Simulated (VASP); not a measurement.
# LaAsRuO (P4/nmm) in VASP: single point with PBEsol

Aim: the single point of LaAsRuO with PBEsol.

Program: VASP 6.6.1. These are calculated values, not measurements. Logs are shortened: lines on timing, memory, paths and dates and some standing lists are left out, and cuts for length are marked.

## Step 1: The cell of the first run

It takes space group P4/nmm (No. 129, tetragonal). The conventional cell has a = 4.089 Å, b = 4.089 Å, c = 8.437 Å, α = 90.00°, β = 90.00°, γ = 90.00°. Within 3.1 Å of La (site symmetry 4mm) lie 4 O at 2.37 Å. As (site symmetry 4mm) has 4 Ru at 2.42 Å within 3.2 Å. Within 3.2 Å of Ru (site symmetry -4m2) lie 4 As at 2.42 Å and 4 Ru at 2.89 Å. Within 3.1 Å of O (site symmetry -4m2) lie 4 La at 2.37 Å and 4 O at 2.89 Å.

## Step 2: Single point, PBEsol

INCAR

```
ALGO = Normal ; EDIFF = 1E-6
ENCUT = 520 ; GGA = PS
ISIF = 2 ; ISMEAR = 0
LASPH = T ; LCHARG = F
LREAL = F ; LWAVE = F
NBANDS = 46 ; NELM = 60
PREC = Accurate ; SIGMA = 0.1
```

KPOINTS

```
k-points
0
Gamma
  8 8 4
```

POSCAR

```
LaAsRuO
1.0
    4.0885219570      0.0000000000      0.0000000000
    0.0000000000      4.0885219570      0.0000000000
    0.0000000000      0.0000000000      8.4369990989
La As Ru O
2 2 2 2
Direct
    0.5000000000      0.0000000000      0.1409647113
    0.0000000000      0.5000000000      0.8590352887
    0.5000000000      0.0000000000      0.6530590240
    0.0000000000      0.5000000000      0.3469409760
    0.0000000000      0.0000000000      0.5000000000
    0.5000000000      0.5000000000      0.5000000000
    0.0000000000      0.0000000000      0.0000000000
    0.5000000000      0.5000000000      0.0000000000
```

Potentials or basis: VASP PAW PBE potentials, release 64 (La, As, Ru_pv, O).

On the command line:

```console
$ cat potpaw_PBE.64/La/POTCAR potpaw_PBE.64/As/POTCAR potpaw_PBE.64/Ru_pv/POTCAR potpaw_PBE.64/O/POTCAR > POTCAR
$ mpirun -np 1 vasp_std > vasp.out
```

OUTCAR:

```text
EDIFF = 1E-6
   ENCUT = 520
   GGA = PS
   ISIF = 2
   ISMEAR = 0
   LASPH = T
   LREAL = F
   NELM = 60
   PREC = Accurate

 ion  position               nearest neighbor table
   1  0.500  0.000  0.141-   7 2.37   8 2.37   8 2.37   7 2.37
   2  0.000  0.500  0.859-   7 2.37   8 2.37   7 2.37   8 2.37
   3  0.500  0.000  0.653-   5 2.42   6 2.42   6 2.42   5 2.42
   4  0.000  0.500  0.347-   5 2.42   6 2.42   5 2.42   6 2.42
   5  0.000  0.000  0.500-   3 2.42   4 2.42   4 2.42   3 2.42   6 2.89   6 2.89   6 2.89   6 2.89

   6  0.500  0.500  0.500-   3 2.42   4 2.42   3 2.42   4 2.42   5 2.89   5 2.89   5 2.89   5 2.89

   7  0.000  0.000  0.000-   1 2.37   2 2.37   2 2.37   1 2.37
   8  0.500  0.500  0.000-   1 2.37   2 2.37   1 2.37   2 2.37

  LATTYP: Found a simple tetragonal cell.
 ALAT       =     4.0885219570
 C/A-ratio  =     2.0635817021

  Lattice vectors:

 A1 = (   4.0885219570,   0.0000000000,   0.0000000000)
 A2 = (   0.0000000000,   4.0885219570,   0.0000000000)
 A3 = (   0.0000000000,   0.0000000000,   8.4369990989)

Analysis of symmetry for initial positions (statically):
=====================================================================
 Subroutine PRICEL returns:
 Original cell was already a primitive cell.

 Routine SETGRP: Setting up the symmetry group for a
 simple tetragonal supercell.

 Subroutine GETGRP returns: Found 16 space group operations
 (whereof  8 operations were pure point group operations)
 out of a pool of 16 trial point group operations.

The static configuration has the point symmetry D_2d.
 The point group associated with its full space group is D_4h.

Analysis of symmetry for dynamics (positions and initial velocities):
=====================================================================
 Subroutine PRICEL returns:
 Original cell was already a primitive cell.

 Routine SETGRP: Setting up the symmetry group for a
 simple tetragonal supercell.

 Subroutine GETGRP returns: Found 16 space group operations
 (whereof  8 operations were pure point group operations)
 out of a pool of 16 trial point group operations.

The dynamic configuration has the point symmetry D_2d.
 The point group associated with its full space group is D_4h.

[... 110 lines left out ...]
   EDIFF  = 0.1E-05   stopping-criterion for ELM
   LREAL  =      F    real-space projection
   EDIFFG = 0.1E-04   stopping-criterion for IOM
   NSW    =      0    number of steps for IOM
   IBRION =     -1    ionic relax: 0-MD 1-quasi-New 2-CG
   NFREE  =      0    steps in history (QN), initial steepest desc. (CG)
   ISIF   =      2    stress and relaxation
   ISYM   =      2    0-nonsym 1-usesym 2-fastsym
   POTIM  = 0.5000    time-step for ionic-motion
   TEBEG  =    0.0;   TEEND  =   0.0 temperature during run
   PSTRESS=    0.0 pullay stress
   NELECT =      72.0000    total number of electrons
   NUPDOWN=      -1.0000    fix difference up-down
   EMIN   =  10.00;   EMAX   =-10.00  energy-range for DOS
   EFERMI =   0.00;   METHOD = LEGACY
   ISMEAR =     0;   SIGMA  =   0.10  broadening in eV -4-tet -1-fermi 0-gaus
   EFERMI_NEDOS =   21; number of points for ismear=-14 and -15
   IALGO  =     38    algorithm
   IMIX   =      4    mixing-type and parameters
     AMIX     =   0.40;   BMIX     =  1.00
     AMIX_MAG =   1.60;   BMIX_MAG =  1.00
  volume/ion in A,a.u.               =      17.63       118.97
  Fermi-wavevector in a.u.,A,eV,Ry     =   1.308415  2.472545 23.292483  1.711949
  Thomas-Fermi vector in A             =   2.439083
   LORBIT       =      0    0 simple, 1 ext, 2 COOP (PROOUT), +10 PAW based schemes
   GGA     = PS    functional components
   LHFCALC =     F    Hartree Fock is set to
   AEXX    =    0.0000 exact exchange contribution
   IVDW    =     0    specifies the selected vdW correction
   LEPSILON=     F    determine dielectric tensor
   LRPA    =     F    only Hartree local field effects (RPA)
 non-spin polarized calculation
 Gauss-broadening in eV      SIGMA  =   0.10
  energy-cutoff  :      520.00
  volume of cell :      141.03
 maximum number of plane-waves:      3828
   NGX = 15   NGY = 15   NGZ = 31

 number of electron      72.0000012 magnetization

 Free energy of the ion-electron system (eV)
  ---------------------------------------------------
  ext. energy  EPLUGINS =         0.00000000
  ---------------------------------------------------
  free energy    TOTEN  =       -67.11821498 eV

  energy without entropy =      -67.10662934  energy(sigma->0) =      -67.11242216

 E-fermi :   8.3285     XC(G=0): -11.3122

 val. band max:        8.3001453378   @ k =   0.5000   0.3750   0.0000
 cond. band min:       8.3833461289   @ k =   0.3750   0.3750   0.5000
 fundamental gap:      0.0832007911
 Fermi energy:         8.3284503691

 k-point     1 :       0.0000    0.0000    0.0000
  band No.  band energies     occupation
      1     -33.9993      2.00000
      2     -33.9993      2.00000
      3     -33.7427      2.00000
      4     -33.7427      2.00000
      5     -33.7025      2.00000
      6     -33.6335      2.00000
[... 1165 lines left out ...]
     45      11.5794      0.00000
     46      11.5860      0.00000

 [... further k-points ...]

------------------------ aborting loop because EDIFF is reached ----------------------------------------

  FORCE on cell =-STRESS in cart. coord.  units (eV):
  Direction    XX          YY          ZZ          XY          YZ          ZX
  --------------------------------------------------------------------------------------
  -------------------------------------------------------------------------------------
  Total        0.1151803      0.1151803      0.0645288      0.0000000     -0.0000000      0.0000000
  in kB        1.3084836      1.3084836      0.7330669      0.0000000     -0.0000000      0.0000000
  external PRESSURE =       1.1166781 kB  Pullay stress =       0.0000000 kB

 VOLUME and BASIS-vectors are now :
 -----------------------------------------------------------------------------
  energy-cutoff  :      520.00
  volume of cell :      141.03
      direct lattice vectors                 reciprocal lattice vectors
     4.088521957  0.000000000  0.000000000     0.244587166  0.000000000  0.000000000
     0.000000000  4.088521957  0.000000000     0.000000000  0.244587166  0.000000000
     0.000000000  0.000000000  8.436999099     0.000000000  0.000000000  0.118525555

 POSITION                                       TOTAL-FORCE (eV/Angst)
 -----------------------------------------------------------------------------------
      2.04426      0.00000      1.18932        -0.000000      0.000000     -0.011208
      0.00000      2.04426      7.24768         0.000000     -0.000000      0.011208
      2.04426      0.00000      5.50986        -0.000000      0.000000      0.050532
      0.00000      2.04426      2.92714         0.000000     -0.000000     -0.050532
      0.00000      0.00000      4.21850         0.000000      0.000000     -0.000000
      2.04426      2.04426      4.21850         0.000000     -0.000000     -0.000000
      0.00000      0.00000      0.00000         0.000000     -0.000000     -0.000000
      2.04426      2.04426      0.00000         0.000000      0.000000     -0.000000
 -----------------------------------------------------------------------------------
    total drift:                                0.000000      0.000000      0.000000

  FREE ENERGIE OF THE ION-ELECTRON SYSTEM (eV)
  ---------------------------------------------------
  free  energy   TOTEN  =       -67.1182149826 eV

  energy  without entropy=      -67.1066293410  energy(sigma->0) =      -67.11242216
```

Wall time 5.5 min (1 thread of Intel Xeon Platinum 8375C at 2.90GHz (Ice Lake), shared host); peak memory 0.44 GiB.

What came out:

| Property | Result |
| --- | --- |
| Free energy | -67.1182 eV |
| Pressure | 0.1 GPa |
| Largest force | 0.051 eV/Å |
| Band gap on the k mesh | zero (bands 36 and 37 overlap by 0.74 eV) |

Forces on the atoms (eV/Å):
```
La   0.000  0.000 -0.011
La   0.000  0.000  0.011
As   0.000  0.000  0.051
As   0.000  0.000 -0.051
Ru   0.000  0.000  0.000
Ru   0.000  0.000  0.000
O    0.000  0.000  0.000
O    0.000  0.000  0.000
```

Caveat: the PAW data sets were made with another functional, which shifts forces and pressure a little; spin-orbit coupling is left out, which moves the levels of the heavy elements.
